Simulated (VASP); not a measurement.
# WSeS in VASP: single point with PBEsol

Aim: the single point of WSeS with PBEsol.

Program: VASP 6.6.1. These are calculated values, not measurements. Logs are shortened: lines on timing, memory, paths and dates and some standing lists are left out, and cuts for length are marked.

**1. The cell of the first run**

The cell holds a slab with vacuum, 3 atoms: a = 3.218 Å, b = 3.218 Å, c = 21.400 Å, α = 90.00°, β = 90.00°, γ = 120.00°.

**2. Single point, PBEsol**

File INCAR:

```
ALGO = Normal
DIPOL = 0.5 0.5 0.418
EDIFF = 1E-6
ENCUT = 400
GGA = PS
GGA_COMPAT = False
IDIPOL = 3
ISIF = 2
ISMEAR = 0
LASPH = True
LCHARG = False
LDIPOL = True
LREAL = False
LWAVE = False
NBANDS = 20
NELM = 120
NELMDL = -8
PREC = Accurate
SIGMA = 0.04
```

File KPOINTS:

```
k-points
0
Gamma
  12 12 1
```

File POSCAR:

```
WSeS
1.0
    3.2175800203      0.0000000000      0.0000000000
   -1.6087900101      2.7865060363      0.0000000000
    0.0000000000      0.0000000000     21.4000000000
S W Se
1 1 1
Direct
    0.6666666667      0.3333333333      0.3438885543
    0.3333333333      0.6666666667      0.4156466440
    0.6666666667      0.3333333333      0.4952831078
```

Potentials or basis: VASP PAW PBE potentials, release 64 (S, W_sv, Se).

Started as:

```bash
$ cat potpaw_PBE.64/S/POTCAR potpaw_PBE.64/W_sv/POTCAR potpaw_PBE.64/Se/POTCAR > POTCAR
$ mpirun -np 1 vasp_std > vasp.out
```

OUTCAR:

```text
EDIFF = 1E-6
   ENCUT = 400
   GGA = PS
   ISIF = 2
   ISMEAR = 0
   LASPH = True
   LREAL = False
   NELM = 120
   NELMDL = -8
   PREC = Accurate

 ion  position               nearest neighbor table
   1  0.667  0.333  0.344-   2 2.41   2 2.41   2 2.41
   2  0.333  0.667  0.416-   1 2.41   1 2.41   1 2.41   3 2.52   3 2.52   3 2.52
   3  0.667  0.333  0.495-   2 2.52   2 2.52   2 2.52

  LATTYP: Found a hexagonal cell.
 ALAT       =     3.2175800203
 C/A-ratio  =     6.6509612395

  Lattice vectors:

 A1 = (   3.2175800203,   0.0000000000,   0.0000000000)
 A2 = (  -1.6087900101,   2.7865060363,   0.0000000000)
 A3 = (   0.0000000000,   0.0000000000,  21.4000000000)

Analysis of symmetry for initial positions (statically):
=====================================================================
 Subroutine PRICEL returns:
 Original cell was already a primitive cell.

 Routine SETGRP: Setting up the symmetry group for a
 hexagonal supercell.

 Subroutine GETGRP returns: Found  6 space group operations
 (whereof  6 operations were pure point group operations)
 out of a pool of 24 trial point group operations.

The static configuration has the point symmetry C_3v.

Analysis of symmetry for dynamics (positions and initial velocities):
=====================================================================
 Subroutine PRICEL returns:
 Original cell was already a primitive cell.

 Routine SETGRP: Setting up the symmetry group for a
 hexagonal supercell.

 Subroutine GETGRP returns: Found  6 space group operations
 (whereof  6 operations were pure point group operations)
 out of a pool of 24 trial point group operations.

The dynamic configuration has the point symmetry C_3v.

 Subroutine INISYM returns: Found  6 space group operations
 (whereof  6 operations are pure point group operations),
 and found     1 'primitive' translations

----------------------------------------------------------------------------------------

                                     Primitive cell

  volume of cell :     191.8683

  direct lattice vectors                    reciprocal lattice vectors
     3.217580020  0.000000000  0.000000000     0.310792581  0.179436180  0.000000000
    -1.608790010  2.786506036  0.000000000     0.000000000  0.358872361  0.000000000
     0.000000000  0.000000000 21.400000000     0.000000000  0.000000000  0.046728972

  length of vectors
     3.217580020  3.217580020 21.400000000     0.358872361  0.358872361  0.046728972
[... 81 lines left out ...]
   IBRION =     -1    ionic relax: 0-MD 1-quasi-New 2-CG
   NFREE  =      0    steps in history (QN), initial steepest desc. (CG)
   ISIF   =      2    stress and relaxation
   ISYM   =      2    0-nonsym 1-usesym 2-fastsym
   POTIM  = 0.5000    time-step for ionic-motion
   TEBEG  =    0.0;   TEEND  =   0.0 temperature during run
   PSTRESS=    0.0 pullay stress
   NELECT =      26.0000    total number of electrons
   NUPDOWN=      -1.0000    fix difference up-down
   EMIN   =  10.00;   EMAX   =-10.00  energy-range for DOS
   EFERMI =   0.00;   METHOD = LEGACY
   ISMEAR =     0;   SIGMA  =   0.04  broadening in eV -4-tet -1-fermi 0-gaus
   EFERMI_NEDOS =   21; number of points for ismear=-14 and -15
   IALGO  =     38    algorithm
   IMIX   =      4    mixing-type and parameters
     AMIX     =   0.40;   BMIX     =  1.00
     AMIX_MAG =   1.60;   BMIX_MAG =  1.00
  volume/ion in A,a.u.               =      63.96       431.60
  Fermi-wavevector in a.u.,A,eV,Ry     =   0.840875  1.589024  9.620288  0.707071
  Thomas-Fermi vector in A             =   1.955328
   LORBIT       =      0    0 simple, 1 ext, 2 COOP (PROOUT), +10 PAW based schemes
   GGA     = PS    functional components
   LHFCALC =     F    Hartree Fock is set to
   AEXX    =    0.0000 exact exchange contribution
   IVDW    =     0    specifies the selected vdW correction
   LEPSILON=     F    determine dielectric tensor
   LRPA    =     F    only Hartree local field effects (RPA)
 non-spin polarized calculation
 Gauss-broadening in eV      SIGMA  =   0.04
  energy-cutoff  :      400.00
  volume of cell :      191.87
 maximum number of plane-waves:      3512
 NGX is ok and might be reduce to    24
   NGX = 11   NGY = 11   NGZ = 69

 number of electron      26.0000005 magnetization

 dipolmoment           0.000000      0.000000     -0.033397 electrons x Angstroem

 Free energy of the ion-electron system (eV)
  ---------------------------------------------------
  ext. energy  EPLUGINS =         0.00000000
  ---------------------------------------------------
  free energy    TOTEN  =       -24.21215581 eV

  energy without entropy =      -24.21215581  energy(sigma->0) =      -24.21215581

 E-fermi :  -1.6954     XC(G=0):  -3.7332

 val. band max:       -1.9836738209   @ k =   0.3333   0.3333   0.0000
 cond. band min:      -0.1898004206   @ k =   0.3333   0.3333   0.0000
 fundamental gap:      1.7938734003
 Fermi energy:        -1.6953744900

 k-point     1 :       0.0000    0.0000    0.0000
  band No.  band energies     occupation
      1     -75.8980      2.00000
      2     -40.1616      2.00000
      3     -39.9972      2.00000
      4     -39.9972      2.00000
      5     -16.8644      2.00000
      6     -15.2998      2.00000
[... 426 lines left out ...]
     19       4.8785      0.00000
     20       7.1724      0.00000

------------------------ aborting loop because EDIFF is reached ----------------------------------------

 vacuum level on the upper side and lower side of the slab       (xc-potential included)        -0.536         0.129

  FORCE on cell =-STRESS in cart. coord.  units (eV):
  Direction    XX          YY          ZZ          XY          YZ          ZX
  --------------------------------------------------------------------------------------
  -------------------------------------------------------------------------------------
  Total       -0.3189290     -0.3189290     -0.1320156     -0.0000000      0.0000000     -0.0000000
  in kB       -2.6631860     -2.6631860     -1.1023833     -0.0000000      0.0000000     -0.0000000
  external PRESSURE =      -2.1429185 kB  Pullay stress =       0.0000000 kB

 VOLUME and BASIS-vectors are now :
 -----------------------------------------------------------------------------
  energy-cutoff  :      400.00
  volume of cell :      191.87
      direct lattice vectors                 reciprocal lattice vectors
     3.217580020  0.000000000  0.000000000     0.310792581  0.179436180  0.000000000
    -1.608790010  2.786506036  0.000000000     0.000000000  0.358872361  0.000000000
     0.000000000  0.000000000 21.400000000     0.000000000  0.000000000  0.046728972

 POSITION                                       TOTAL-FORCE (eV/Angst)
 -----------------------------------------------------------------------------------
      1.60879      0.92884      7.35922        -0.000000      0.000000      0.087525
     -0.00000      1.85767      8.89484         0.000000     -0.000000     -0.104522
      1.60879      0.92884     10.59906         0.000000      0.000000      0.016998
 -----------------------------------------------------------------------------------
    total drift:                                0.000000     -0.000000     -0.000633

  FREE ENERGIE OF THE ION-ELECTRON SYSTEM (eV)
  ---------------------------------------------------
  free  energy   TOTEN  =       -24.2121558137 eV

  energy  without entropy=      -24.2121558137  energy(sigma->0) =      -24.21215581

 vacuum level on the upper side and lower side of the slab         2.944         3.618
```

OSZICAR:

```text
N       E                     dE             d eps       ncg     rms          rms(c)
DAV:   1     0.159785405758E+03    0.15979E+03   -0.12299E+04   912   0.849E+02
DAV:   2    -0.117690762374E+02   -0.17155E+03   -0.16665E+03  1000   0.222E+02
DAV:   3    -0.251705709562E+02   -0.13401E+02   -0.13320E+02  1052   0.610E+01
[... 17 lines left out ...]
DAV:  21    -0.242121327230E+02   -0.24684E-04   -0.63929E-07   820   0.350E-03    0.679E-03
DAV:  22    -0.242121488666E+02   -0.16144E-04   -0.69724E-07   800   0.378E-03    0.283E-03
DAV:  23    -0.242121529930E+02   -0.41265E-05   -0.11840E-07   712   0.189E-03    0.506E-04
DAV:  24    -0.242121552145E+02   -0.22214E-05   -0.38358E-08   624   0.725E-04    0.527E-04
DAV:  25    -0.242121558137E+02   -0.59923E-06   -0.42735E-08   728   0.542E-04
   1 F= -.24212156E+02 E0= -.24212156E+02  d E =-.861992E-26
```

Wall time 62 s (1 thread of Intel Xeon 8481C, shared host); peak memory 0.28 GiB.

Results:

```
Free energy            : -24.2122 eV
Largest force          : 0.105 eV/Å
Band gap on the k mesh : 1.79 eV
```

Forces on the atoms (eV/Å):
```
S    0.000  0.000  0.088
W    0.000  0.000 -0.105
Se   0.000  0.000  0.017
```

Caveat: the PAW data sets were made with another functional, which shifts forces and pressure a little; spin-orbit coupling is left out, which moves the levels of the heavy elements.
